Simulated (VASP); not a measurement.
Write the native input for VASP 6.6.1 that does the following.

```yaml
Task: single point
Functional: PBE
Potentials_or_basis: VASP PAW PBE potentials, release 64 (Pb_d, N)
Cutoff: 520 eV
k_mesh: 6 × 6 × 1
Occupations: gaussian, width 0.1 eV
Spin: no spin polarisation
Dipole_correction: yes
Further_INCAR_settings: ALGO = Normal; EDIFF = 1e-06; NBANDS = 68; NELMDL = -8
```

The structure of Pb8N lies in POSCAR:

```
Pb8N
1.0
    7.1295023335      0.0000000000      0.0000000000
   -3.5647511668      6.1743301372      0.0000000000
    0.0000000000      0.0000000000     18.1234889141
Pb N
8 1
Direct
    0.3333333333      0.1666666667      0.2207080557
    0.3333333334      0.6666666667      0.2207080557
    0.8333333334      0.1666666667      0.2207080557
    0.8333333333      0.6666666667      0.2207080557
    0.1666666667      0.3333333333      0.3654643400
    0.1666666667      0.8333333333      0.3654643400
    0.6666666666      0.3333333333      0.3654643400
    0.6666666666      0.8333333333      0.3654643400
    0.2500000000      0.5000000000      0.4612530150
```

One way to write it, as run:

INCAR

```
SYSTEM = Pb8N
PREC = Accurate ; ENCUT = 520
EDIFF = 1E-6 ; ISMEAR = 0
SIGMA = 0.1 ; LREAL = .FALSE.
LASPH = .TRUE. ; NELM = 120
ALGO = Normal ; ISIF = 2
LWAVE = .FALSE. ; LCHARG = .FALSE.
LDIPOL = .TRUE. ; IDIPOL = 3
DIPOL = 0.5 0.5 0.312 ; GGA = PE
NBANDS = 68 ; GGA_COMPAT = .FALSE.
NELMDL = -8
```

KPOINTS

```
regular mesh
0
G
  6 6 1
  0 0 0
```

Potentials or basis: VASP PAW PBE potentials, release 64 (Pb_d, N).

Launch:

```bash
$ cat potpaw_PBE.64/Pb_d/POTCAR potpaw_PBE.64/N/POTCAR > POTCAR
$ mpirun -np 1 vasp_std > vasp.out
```

It gave:

```
Largest force          : 1.042 eV/Å
Band gap on the k mesh : zero (an odd number of electrons rules out a gap without spin polarisation)
```

Caveat: spin-orbit coupling is left out, which moves the levels of the heavy elements.

Wall time 38 min on 1 thread of Oxide Virtual Turin-like Processor, with other jobs on the host, peak memory 1.1 GiB.
